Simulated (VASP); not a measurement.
# Ge2H in VASP: further runs

The runs below take Ge2H through single point, with PBE+D3(BJ).

All numbers are computed with VASP 6.6.1; they aren't measurements. Logs are shortened: lines on timing, memory, paths and dates and some standing lists are left out, and cuts for length are marked.

## Step 1: The cell of the first run

The cell holds a slab with vacuum, 3 atoms: a = 4.023 Å, b = 4.023 Å, c = 16.184 Å, α = 90.00°, β = 90.00°, γ = 120.00°.

## Step 2: Single point, PBE+D3(BJ), collinear spin

Contents of INCAR:

```
  ALGO = Normal
  DIPOL = 0.5 0.5 0.247
  EDIFF = 1E-6
  ENCUT = 410
  GGA = PE
  GGA_COMPAT = F
  IDIPOL = 3
  ISIF = 2
  ISMEAR = 0
  ISPIN = 2
  IVDW = 12
  LASPH = T
  LCHARG = F
  LDIPOL = T
  LORBIT = 11
  LREAL = F
  LWAVE = F
  MAGMOM = 0 0 1
  NBANDS = 26
  NELM = 200
  NELMDL = -8
  PREC = Accurate
  SIGMA = 0.1
```

Contents of KPOINTS:

```
k-points
0
Gamma
  9 9 1
```

Contents of POSCAR:

```
Ge2H
1.0
    4.0226895355      0.0000000000      0.0000000000
   -2.0113447678      3.4837513293      0.0000000000
    0.0000000000      0.0000000000     16.1842610144
Ge H
2 1
Direct
    0.3333333333      0.6666666666      0.2894331110
    0.6666666667      0.3333333333      0.2471537005
    0.7777777778      0.8888888889      0.2047706461
```

Potentials or basis: VASP PAW PBE potentials, release 64 (Ge_d, H).

The run is started by

```console
> cat potpaw_PBE.64/Ge_d/POTCAR potpaw_PBE.64/H/POTCAR > POTCAR
> mpirun -np 1 vasp_std > vasp.out
```

OUTCAR:

```text
EDIFF = 1E-6
   ENCUT = 410
   GGA = PE
   ISIF = 2
   ISMEAR = 0
   ISPIN = 2
   IVDW = 12
   LASPH = T
   LORBIT = 11
   LREAL = F
   NELM = 200
   NELMDL = -8
   PREC = Accurate
 IVDW          = 12

 ion  position               nearest neighbor table
   1  0.333  0.667  0.289-   2 2.42   2 2.42   2 2.42
   2  0.667  0.333  0.247-   1 2.42   1 2.42   1 2.42
   3  0.778  0.889  0.205-

  LATTYP: Found a hexagonal cell.
 ALAT       =     4.0226895355
 C/A-ratio  =     4.0232438699

  Lattice vectors:

 A1 = (   4.0226895355,   0.0000000000,   0.0000000000)
 A2 = (  -2.0113447678,   3.4837513293,   0.0000000000)
 A3 = (   0.0000000000,   0.0000000000,  16.1842610144)

Analysis of symmetry for initial positions (statically):
=====================================================================
 Subroutine PRICEL returns:
 Original cell was already a primitive cell.

 Routine SETGRP: Setting up the symmetry group for a
 hexagonal supercell.

 Subroutine GETGRP returns: Found  2 space group operations
 (whereof  2 operations were pure point group operations)
 out of a pool of 24 trial point group operations.

The static configuration has the point symmetry C_1h.

Analysis of symmetry for dynamics (positions and initial velocities):
=====================================================================
 Subroutine PRICEL returns:
 Original cell was already a primitive cell.

 Routine SETGRP: Setting up the symmetry group for a
 hexagonal supercell.

 Subroutine GETGRP returns: Found  2 space group operations
 (whereof  2 operations were pure point group operations)
 out of a pool of 24 trial point group operations.

The dynamic configuration has the point symmetry C_1h.

Analysis of structural, dynamic, and magnetic symmetry:
=====================================================================
 Subroutine PRICEL returns:
 Original cell was already a primitive cell.

 Routine SETGRP: Setting up the symmetry group for a
 hexagonal supercell.

 Subroutine GETGRP returns: Found  2 space group operations
 (whereof  2 operations were pure point group operations)
 out of a pool of 24 trial point group operations.

The overall configuration has the point symmetry C_1h.

 Subroutine INISYM returns: Found  2 space group operations
 (whereof  2 operations are pure point group operations),
 and found     1 'primitive' translations

[... 124 lines left out ...]
   LEPSILON=     F    determine dielectric tensor
   LRPA    =     F    only Hartree local field effects (RPA)
 spin polarized calculation
 Gauss-broadening in eV      SIGMA  =   0.10
  energy-cutoff  :      410.00
  volume of cell :      226.81
 maximum number of plane-waves:      4325
   NGX = 13   NGY = 13   NGZ = 53

 number of electron      28.9999972 magnetization       0.0000451

 dipolmoment           0.000000      0.000000     -0.034533 electrons x Angstroem

 Free energy of the ion-electron system (eV)
  ---------------------------------------------------
  ext. energy  EPLUGINS =         0.00000000
  ---------------------------------------------------
  free energy    TOTEN  =        -9.98613303 eV

  energy without entropy =       -9.97725393  energy(sigma->0) =       -9.98169348

 E-fermi :  -2.3415     XC(G=0):  -2.9269

 val. band max:       -2.3702151971   @ k =   0.0000   0.3333   0.0000
 cond. band min:      -2.2732318057   @ k =   0.2222   0.1111   0.0000
 fundamental gap:      0.0969833913
 Fermi energy:        -2.3415418323

 spin component 1

 k-point     1 :       0.0000    0.0000    0.0000
  band No.  band energies     occupation
      1     -27.3050      1.00000
      2     -27.2738      1.00000
      3     -27.2456      1.00000
      4     -27.2298      1.00000
      5     -27.1986      1.00000
      6     -26.9965      1.00000
[... 685 lines left out ...]
     25       6.1673      0.00000
     26       6.6778      0.00000

 [... further k-points ...]

 spin component 2

 k-point     1 :       0.0000    0.0000    0.0000
  band No.  band energies     occupation
      1     -27.3050      1.00000
      2     -27.2738      1.00000
      3     -27.2456      1.00000
      4     -27.2298      1.00000
      5     -27.1986      1.00000
      6     -26.9965      1.00000
[... 685 lines left out ...]
     25       6.1662      0.00000
     26       6.6773      0.00000

 [... further k-points ...]

------------------------ aborting loop because EDIFF is reached ----------------------------------------

 vacuum level on the upper side and lower side of the slab       (xc-potential included)        -0.214         0.216

 Edisp (eV)   -0.39161

 E8    (eV) :    -0.1736

  FORCE on cell =-STRESS in cart. coord.  units (eV):
  Direction    XX          YY          ZZ          XY          YZ          ZX
  --------------------------------------------------------------------------------------
  -------------------------------------------------------------------------------------
  Total       0.59853     1.48097     0.31064    -0.76421     0.29186     0.50552
  in kB       4.22808    10.46166     2.19441    -5.39844     2.06172     3.57103
  external pressure =        5.63 kB  Pullay stress =        0.00 kB

 VOLUME and BASIS-vectors are now :
 -----------------------------------------------------------------------------
  energy-cutoff  :      410.00
  volume of cell :      226.81
      direct lattice vectors                 reciprocal lattice vectors
     4.022689535  0.000000000  0.000000000     0.248589903  0.143523447  0.000000000
    -2.011344768  3.483751329  0.000000000     0.000000000  0.287046894  0.000000000
     0.000000000  0.000000000 16.184261014     0.000000000  0.000000000  0.061788425

 POSITION                                       TOTAL-FORCE (eV/Angst)
 -----------------------------------------------------------------------------------
     -0.00000      2.32250      4.68426         0.287503      0.165990      0.678358
      2.01134      1.16125      4.00000         0.162538      0.093841     -0.674685
      1.34090      3.09667      3.31406        -0.450041     -0.259831     -0.003673
 -----------------------------------------------------------------------------------
    total drift:                                0.000058      0.000034     -0.001427

  FREE ENERGIE OF THE ION-ELECTRON SYSTEM (eV)
  ---------------------------------------------------
  free  energy   TOTEN  =       -10.3777382671 eV

  energy  without entropy=      -10.3688591625  energy(sigma->0) =      -10.37329871

 vacuum level on the upper side and lower side of the slab         1.694         2.140

 total charge

# of ion       s       p       d       tot
------------------------------------------
    1        1.219   1.076  10.028  12.323
    2        1.191   1.133  10.028  12.351
    3        0.437   0.009   0.000   0.446
--------------------------------------------------
tot          2.847   2.218  20.055  25.120

 magnetization (x)

# of ion       s       p       d       tot
------------------------------------------
    1        0.000   0.000   0.000   0.000
    2        0.000   0.000   0.000   0.000
    3        0.000   0.000   0.000   0.000
--------------------------------------------------
tot          0.000   0.000   0.000   0.000
```

OSZICAR:

```text
N       E                     dE             d eps       ncg     rms          rms(c)
DAV:   1     0.186280026553E+03    0.18628E+03   -0.13551E+04  3040   0.127E+03
DAV:   2     0.204062345362E+02   -0.16587E+03   -0.15982E+03  2780   0.339E+02
DAV:   3    -0.779266689457E+01   -0.28199E+02   -0.27991E+02  3438   0.119E+02
[... 20 lines left out ...]
DAV:  24    -0.998610173483E+01   -0.29071E-04   -0.17013E-06  2422   0.415E-03    0.754E-04
DAV:  25    -0.998611717784E+01   -0.15443E-04   -0.87342E-07  2320   0.302E-03    0.414E-04
DAV:  26    -0.998612481675E+01   -0.76389E-05   -0.23968E-07  2330   0.257E-03    0.261E-04
DAV:  27    -0.998613048130E+01   -0.56646E-05   -0.15525E-07  2348   0.127E-03    0.179E-04
DAV:  28    -0.998613245423E+01   -0.19729E-05   -0.44233E-08  2222   0.717E-04    0.109E-04
DAV:  29    -0.998613303467E+01   -0.58045E-06   -0.24686E-08  2166   0.531E-04
   1 F= -.10377738E+02 E0= -.10373299E+02  d E =-.887910E-02  mag=     0.0000
```

stdout:

```text
POSCAR found type information on POSCAR GeH
 POSCAR found :  2 types and       3 ions
 scaLAPACK will be used
 LDA part: xc-table for (Slater+PW92), standard interpolation
 POSCAR, INCAR and KPOINTS ok, starting setup
 FFT: planning ... GRIDC
 FFT: planning ... GRID_SOFT
 FFT: planning ... GRID
 WAVECAR not read
 entering main loop
```

Run time: 8.2 min. Hardware: 1 thread of Oxide Virtual Turin-like, shared host; peak memory 0.4 GiB.

What came out:

| Quantity | Value |
| --- | --- |
| Free energy | -10.3777 eV |
| Largest force | 0.755 eV/Å |
| Net moment | 0.00 μB per cell |
| Valence electrons inside the program's atomic spheres | Ge 12.32, 12.35; H 0.45 |
| Dispersion energy per atom | -0.131 eV |

Forces on the atoms (eV/Å):
```
Ge   0.288  0.166  0.678
Ge   0.163  0.094 -0.675
H   -0.450 -0.260 -0.004
```

## Step 3: Single point, PBE+D3(BJ), collinear spin

Contents of INCAR:

```
SYSTEM = Ge2H
ALGO     = Normal         ! electronic algorithm
DIPOL    = 0.5 0.5 0.293
EDIFF    = 1E-6           ! SCF threshold, eV
ENCUT    = 410            ! plane-wave cutoff, eV
GGA      = PE             ! functional
GGA_COMPAT= .False.      
IDIPOL   = 3            
ISIF     = 2              ! what is computed and relaxed
ISMEAR   = 0              ! smearing method
ISPIN    = 2              ! spin polarisation
IVDW     = 12             ! dispersion correction
LASPH    = .True.         ! aspherical terms in the spheres
LCHARG   = .False.        ! write CHGCAR
LDIPOL   = .True.       
LORBIT   = 11             ! projections on sites
LREAL    = .False.        ! projectors in reciprocal space
LWAVE    = .False.        ! write WAVECAR
MAGMOM   = 0 0 1          ! initial moments
NBANDS   = 26             ! bands
NELM     = 200            ! most SCF steps
NELMDL   = -8           
PREC     = Accurate       ! precision mode
SIGMA    = 0.1            ! smearing width, eV
```

Contents of KPOINTS:

```
k-points
0
Gamma
  9 9 1
  0 0 0
```

Contents of POSCAR:

```
Ge2H
1.0
    4.0226895355      0.0000000000      0.0000000000
   -2.0113447678      3.4837513293      0.0000000000
    0.0000000000      0.0000000000     16.1842610144
Ge H
2 1
Direct
    0.3333333333      0.6666666667      0.2894331110
    0.6666666666      0.3333333333      0.2471537005
    0.7777777778      1.5555555556      0.3428841226
```

Potentials or basis: VASP PAW PBE potentials, release 64 (Ge_d, H).

The run is started by

```console
> cat potpaw_PBE.64/Ge_d/POTCAR potpaw_PBE.64/H/POTCAR > POTCAR
> mpirun -np 1 vasp_std > vasp.out
```

OUTCAR:

```text
SYSTEM = Ge2H
   EDIFF = 1E-6
   ENCUT = 410
   GGA = PE
   ISIF = 2
   ISMEAR = 0
   ISPIN = 2
   IVDW = 12
   LASPH = .True.
   LORBIT = 11
   LREAL = .False.
   NELM = 200
   NELMDL = -8
   PREC = Accurate
 IVDW          = 12

 ion  position               nearest neighbor table
   1  0.333  0.667  0.289-   2 2.42   2 2.42   2 2.42
   2  0.667  0.333  0.247-   3 1.73   1 2.42   1 2.42   1 2.42
   3  0.778  0.556  0.343-   2 1.73

  LATTYP: Found a hexagonal cell.
 ALAT       =     4.0226895355
 C/A-ratio  =     4.0232438699

  Lattice vectors:

 A1 = (   4.0226895355,   0.0000000000,   0.0000000000)
 A2 = (  -2.0113447678,   3.4837513293,   0.0000000000)
 A3 = (   0.0000000000,   0.0000000000,  16.1842610144)

Analysis of symmetry for initial positions (statically):
=====================================================================
 Subroutine PRICEL returns:
 Original cell was already a primitive cell.

 Routine SETGRP: Setting up the symmetry group for a
 hexagonal supercell.
[... 1598 lines left out ...]

 Edisp (eV)   -0.33597

 E8    (eV) :    -0.1510

  FORCE on cell =-STRESS in cart. coord.  units (eV):
  Direction    XX          YY          ZZ          XY          YZ          ZX
  --------------------------------------------------------------------------------------
  -------------------------------------------------------------------------------------
  Total       2.36703     1.07458     0.24872    -0.00000    -0.21650     0.00000
  in kB      16.72081     7.59086     1.75697    -0.00000    -1.52939     0.00000
  external pressure =        8.69 kB  Pullay stress =        0.00 kB

 VOLUME and BASIS-vectors are now :
 -----------------------------------------------------------------------------
  energy-cutoff  :      410.00
  volume of cell :      226.81
      direct lattice vectors                 reciprocal lattice vectors
     4.022689535  0.000000000  0.000000000     0.248589903  0.143523447  0.000000000
    -2.011344768  3.483751329  0.000000000     0.000000000  0.287046894  0.000000000
     0.000000000  0.000000000 16.184261014     0.000000000  0.000000000  0.061788425

 POSITION                                       TOTAL-FORCE (eV/Angst)
 -----------------------------------------------------------------------------------
     -0.00000      2.32250      4.68426        -0.000000      0.062621      0.589330
      2.01134      1.16125      4.00000        -0.000000      0.104809     -0.592185
      2.01134      1.93542      5.54933         0.000000     -0.167430      0.002855
 -----------------------------------------------------------------------------------
    total drift:                                0.000000      0.000006     -0.001643

  FREE ENERGIE OF THE ION-ELECTRON SYSTEM (eV)
  ---------------------------------------------------
  free  energy   TOTEN  =       -10.6548644460 eV

  energy  without entropy=      -10.6486521991  energy(sigma->0) =      -10.65175832

 vacuum level on the upper side and lower side of the slab         2.054         1.749

 total charge

# of ion       s       p       d       tot
------------------------------------------
    1        1.201   1.117  10.023  12.341
    2        1.192   1.174  10.040  12.406
    3        0.477   0.013   0.000   0.490
--------------------------------------------------
tot          2.870   2.304  20.063  25.237

 magnetization (x)

# of ion       s       p       d       tot
------------------------------------------
    1        0.000   0.000   0.000   0.000
    2        0.000   0.000   0.000   0.000
    3        0.000   0.000   0.000   0.000
--------------------------------------------------
tot          0.000   0.000   0.000   0.000
```

It took 6.6 min on 1 thread of Oxide Virtual Turin-like, shared host; peak memory 0.4 GiB.

What came out:

```yaml
Free_energy: -10.6549 eV
Largest_force: 0.601 eV/Å
Net_moment: 0.00 μB per cell
Valence_electrons_inside_the_program's_atomic_spheres: Ge 12.34, 12.41; H 0.49
Dispersion_energy_per_atom: -0.112 eV
```

Forces in eV/Å, atoms in the order of the input:
```
Ge   0.000  0.063  0.589
Ge   0.000  0.105 -0.592
H    0.000 -0.167  0.003
```
